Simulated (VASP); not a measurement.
# NiO (P1) in VASP: notebook, part 2 of 2

VASP 6.6.1. Earlier steps stand in the parts before.

### Step 3. Single point, PBE+U, collinear spin, antiferromagnetic start

INCAR

```
SYSTEM = NiO
PREC = Accurate
ENCUT = 600
EDIFF = 1E-6
ISMEAR = -1
SIGMA = 0.1
LREAL = .False.
LASPH = .True.
NELM = 200
ALGO = Normal
ISIF = 2
LWAVE = .False.
LCHARG = .False.
ISPIN = 2
MAGMOM = 2 -2 0 0
LORBIT = 11
LMAXMIX = 4
LDAU = .True.
LDAUTYPE = 2
LDAUL = 2 -1
LDAUU = 5.3 0
LDAUJ = 0 0
LDAUPRINT = 1
GGA = PE
NBANDS = 28
GGA_COMPAT = .False.
```

KPOINTS

```
Automatic mesh
0
Gamma
  6 6 4
  0 0 0
```

POSCAR

```
NiO
1.0
    2.0926370000      2.0933310000      0.0240120000
   -2.0841030000      2.0847960000     -0.0112730000
    0.0352840000      0.0127390000      4.2050720000
Ni O
2 2
Direct
    0.0095990000      0.9991890000      0.0006990000
    0.4968710000      0.5012770000      0.5025940000
    0.5122300000      0.5036580000      0.9918340000
    0.0151400000      0.9928560000      0.4857740000
```

Potentials or basis: VASP PAW PBE potentials, release 64 (Ni, O).

Run with:

```console
$ cat potpaw_PBE.64/Ni/POTCAR potpaw_PBE.64/O/POTCAR > POTCAR
$ mpirun -np 1 vasp_std > vasp.out
```

OUTCAR:

```text
SYSTEM = NiO
   PREC = Accurate
   ENCUT = 600
   EDIFF = 1E-6
   ISMEAR = -1
   LREAL = .False.
   LASPH = .True.
   NELM = 200
   ISIF = 2
   ISPIN = 2
   LORBIT = 11
   GGA = PE

 ion  position               nearest neighbor table
   1  0.010  0.999  0.001-   4 2.04   3 2.07   3 2.08   3 2.09   3 2.10   4 2.17   2 2.91   2 2.93
                             2 2.96   2 2.97   2 2.97   2 2.98   2 2.98   2 3.01
   2  0.497  0.501  0.503-   4 2.04   3 2.06   4 2.07   4 2.11   4 2.14   3 2.15   1 2.91   1 2.93
                             1 2.96   1 2.97   1 2.97   1 2.98   1 2.98   1 3.01
   3  0.512  0.504  0.992-   2 2.06   1 2.07   1 2.08   1 2.09   1 2.10   2 2.15
   4  0.015  0.993  0.486-   2 2.04   1 2.04   2 2.07   2 2.11   2 2.14   1 2.17

  LATTYP: Found a triclinic cell.
 ALAT       =     5.1032173343
 B/A-ratio  =     0.5800309101
 C/A-ratio  =     0.5776509514
 COS(alpha) =     0.0003009881
 COS(beta)  =     0.0064483898
 COS(gamma) =     0.5666931321

  Lattice vectors:

 A1 = (  -2.0573530000,  -2.0805920000,   4.1810600000)
 A2 = (  -2.0926370000,  -2.0933310000,  -0.0240120000)
[... 1772 lines left out ...]
  --------------------------------------------------------------------------------------
  -------------------------------------------------------------------------------------
  Total        0.7610089      0.6116322      0.5422328     -0.0951294     -0.1138943     -0.3320057
  in kB       33.2333680     26.7100649     23.6793857     -4.1543167     -4.9737790    -14.4987376
  external PRESSURE =      27.8742728 kB  Pullay stress =       0.0000000 kB

 VOLUME and BASIS-vectors are now :
 -----------------------------------------------------------------------------
  energy-cutoff  :      600.00
  volume of cell :       36.69
      direct lattice vectors                 reciprocal lattice vectors
     2.092637000  2.093331000  0.024012000     0.238956122  0.238861937 -0.002728655
    -2.084103000  2.084796000 -0.011273000    -0.239922123  0.239827824  0.001286600
     0.035284000  0.012739000  4.205072000    -0.002007684 -0.000721028  0.237827087

 POSITION                                       TOTAL-FORCE (eV/Angst)
 -----------------------------------------------------------------------------------
     -2.06230      2.10321     -0.00809        -0.052238      0.037645     -0.246715
      0.01279      2.09158      2.11972         0.322649      0.143029     -0.277569
      0.05723      2.13493      4.17736         0.056478     -0.111716      0.116056
     -2.02039      2.10778      2.03189        -0.326889     -0.068958      0.408228
 -----------------------------------------------------------------------------------
    total drift:                               -0.000056     -0.000219     -0.000406

  FREE ENERGIE OF THE ION-ELECTRON SYSTEM (eV)
  ---------------------------------------------------
  free  energy   TOTEN  =       -20.5366949645 eV

  energy  without entropy=      -20.5366905677  energy(sigma->0) =      -20.53669277

 total charge

# of ion       s       p       d       tot
------------------------------------------
    1        0.343   0.422   8.212   8.977
    2        0.344   0.422   8.212   8.978
    3        1.545   3.480   0.000   5.024
    4        1.545   3.481   0.000   5.025
--------------------------------------------------
tot          3.776   7.804  16.424  28.005

 magnetization (x)

# of ion       s       p       d       tot
------------------------------------------
    1        0.015   0.017   1.775   1.807
    2       -0.015  -0.018  -1.774  -1.807
    3        0.007   0.058   0.000   0.065
    4       -0.007  -0.059   0.000  -0.066
--------------------------------------------------
tot          0.000  -0.001   0.001   0.000
```

stdout:

```text
POSCAR found type information on POSCAR NiO
 POSCAR found :  2 types and       4 ions
 scaLAPACK will be used
 LDA part: xc-table for (Slater+PW92), standard interpolation
 POSCAR, INCAR and KPOINTS ok, starting setup
 FFT: planning ... GRIDC
 FFT: planning ... GRID_SOFT
 FFT: planning ... GRID
 WAVECAR not read
 entering main loop
```

Run time: 4 min. Hardware: 1 thread of Oxide Virtual Turin-like, shared host; peak memory 0.23 GiB.

Results:

| Property | Result |
| --- | --- |
| Free energy | -20.5367 eV |
| Pressure | 2.8 GPa |
| Largest force | 0.528 eV/Å |
| Band gap on the k mesh | 2.15 eV |
| Net moment | 0.00 μB per cell |
| Site moments | Ni +1.81, -1.81; O +0.07, -0.07 μB |
| Valence electrons inside the program's atomic spheres | Ni 8.98; O 5.02, 5.03 |

Forces in eV/Å, atoms in the order of the input:
```
Ni  -0.052  0.038 -0.247
Ni   0.323  0.143 -0.278
O    0.056 -0.112  0.116
O   -0.327 -0.069  0.408
```

Levels at points of the mesh, in eV from the valence-band top:
Spin up:
| k point | band 12 | band 13 | band 14 | band 15 | band 16 | band 17 | band 18 | band 19 | band 20 | band 21 |
| --- | --- | --- | --- | --- | --- | --- | --- | --- | --- | --- |
| (0.00, 0.00, 0.00) | -2.87 | -2.84 | -1.57 | -1.46 | -1.39 | 2.18 | 2.41 | 2.60 | 7.07 | 11.71 |
| (0.50, 0.00, 0.00) | -2.94 | -2.43 | -2.08 | -1.66 | -0.21 | 2.61 | 4.30 | 8.03 | 8.24 | 11.49 |
| (0.00, 0.50, 0.00) | -2.91 | -2.41 | -2.06 | -1.67 | -0.21 | 2.61 | 4.29 | 8.04 | 8.24 | 11.46 |
| (0.50, 0.50, 0.00) | -3.00 | -2.90 | -2.87 | -2.78 | -2.68 | 2.50 | 2.72 | 6.79 | 7.33 | 11.53 |
| (0.00, 0.00, 0.50) | -2.56 | -1.70 | -1.67 | -1.63 | -1.61 | 2.17 | 2.73 | 6.20 | 6.93 | 13.07 |
| (0.50, 0.00, 0.50) | -2.52 | -2.38 | -2.15 | -0.03 | 0.00 | 4.25 | 4.31 | 6.50 | 6.69 | 10.80 |
| (0.00, 0.50, 0.50) | -2.54 | -2.37 | -2.14 | -0.04 | -0.01 | 4.25 | 4.29 | 6.53 | 6.62 | 10.89 |
| (0.50, 0.50, 0.50) | -3.05 | -2.87 | -2.59 | -2.56 | -1.99 | 2.73 | 3.27 | 9.10 | 9.75 | 11.27 |
Spin down:
| k point | band 13 | band 14 | band 15 | band 16 | band 17 | band 18 | band 19 | band 20 |
| --- | --- | --- | --- | --- | --- | --- | --- | --- |
| (0.00, 0.00, 0.00) | -2.82 | -1.56 | -1.46 | -1.40 | 2.16 | 2.40 | 2.60 | 7.07 |
| (0.50, 0.00, 0.00) | -2.44 | -2.08 | -1.67 | -0.21 | 2.61 | 4.32 | 8.02 | 8.26 |
| (0.00, 0.50, 0.00) | -2.41 | -2.08 | -1.67 | -0.23 | 2.61 | 4.33 | 8.02 | 8.25 |
| (0.50, 0.50, 0.00) | -2.90 | -2.87 | -2.82 | -2.70 | 2.50 | 2.73 | 6.79 | 7.32 |
| (0.00, 0.00, 0.50) | -1.70 | -1.66 | -1.63 | -1.61 | 2.15 | 2.73 | 6.21 | 6.93 |
| (0.50, 0.00, 0.50) | -2.37 | -2.16 | -0.04 | 0.00 | 4.27 | 4.33 | 6.50 | 6.68 |
| (0.00, 0.50, 0.50) | -2.37 | -2.14 | -0.05 | -0.02 | 4.27 | 4.34 | 6.52 | 6.60 |
| (0.50, 0.50, 0.50) | -2.87 | -2.57 | -2.56 | -2.00 | 2.74 | 3.27 | 9.11 | 9.74 |

Eigenvalues of the final occupation matrices:
```
    site  spin  trace               eigenvalues
site 1 d     1   5.01  0.98 0.98 0.98 1.03 1.03
site 1 d     2   3.23  0.15 0.15 0.98 0.98 0.98
site 2 d     1   3.23  0.14 0.15 0.98 0.98 0.98
site 2 d     2   5.01  0.98 0.98 0.98 1.03 1.03
```

A k mesh can miss the band edges. The state reached can hang on the start; a lower one may exist.
